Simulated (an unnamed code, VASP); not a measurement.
# Two plane-wave programs on CuO

```
CELL_PARAMETERS angstrom
2.34185 -1.71130 0.00000
2.34185 1.71130 0.00000
-0.85003 0.00000 5.05787
ATOMIC_POSITIONS crystal
Cu 0.00000 0.50000 0.00000
Cu 0.50000 0.00000 0.50000
O 0.58160 0.41840 0.25000
O 0.41840 0.58160 0.75000
```

Alike in both runs: task single point; functional LDA; k mesh 7 × 7 × 4; occupations gaussian, width 0.05 eV; collinear spin; Hubbard terms Cu d U = 4.0 eV.

|  | VASP | unnamed code |
| --- | --- | --- |
| version | VASP 6.6.1 | unnamed code |
| potentials or method | VASP PAW LDA potentials, release 64 (Cu, O) | scalar-relativistic, plane waves, PAW |
| plane-wave cutoff (eV) | 600 | 420 |
| valence electrons in the cell | 34 | 50 |

VASP gave:

| Item | Value |
| --- | --- |
| gap on the k mesh at the Fermi level (eV) | 0.23 |
| least direct gap on the mesh (eV) | 0.66 |
| pressure (GPa) | -11.6 |
| traceless stress, the component that is largest in VASP (GPa) | 3.20 |
| rms of the force components (eV/Å) | 0.110 |
| net moment per atom (μB) | 0.00 |
| size of the moment on the site where the two differ most (μB) | 0.51 |

Q: Which values does the unnamed code return?

A: gap on the k mesh at the Fermi level (eV): 0.05; least direct gap on the mesh (eV): 0.58; pressure (GPa): -7.7; traceless stress, the component that is largest in VASP (GPa): 2.67; rms of the force components (eV/Å): 0.107; net moment per atom (μB): 0.00; size of the moment on the site where the two differ most (μB): 0.46.

LDA's correlation is that of Perdew and Zunger in VASP and of Perdew and Wang (1992) in the unnamed code. Site moments also hang on the region over which each program counts them. The programs project onto different local orbitals, so the same U acts differently, and such runs can settle in different states. Atom by atom the forces differ by 0.002 eV/Å (rms over components). VASP's potentials hold 34 valence electrons a cell and the unnamed code's 50, so a difference there can come from the potentials and not from the codes. The unnamed code's warnings: stress scf threshold loose.

Run times:

|  | VASP | unnamed code |
| --- | --- | --- |
| wall time | not given | 38 s |
| run on | 1 core | 2 threads |
| processor | virtual AMD Turin | Arm Neoverse N1 |
| launch command | `mpirun -np 1 vasp_std > vasp.out` | `dft run input.yaml --threads 2 --pin off --max-ram 3072MiB --backend cpu --events-out ev --progress --plain --runs-dir out` |

Each time is that of a single run on a shared host, so it is rough. A run may also have computed things that aren't shown. The unnamed code was a development build.
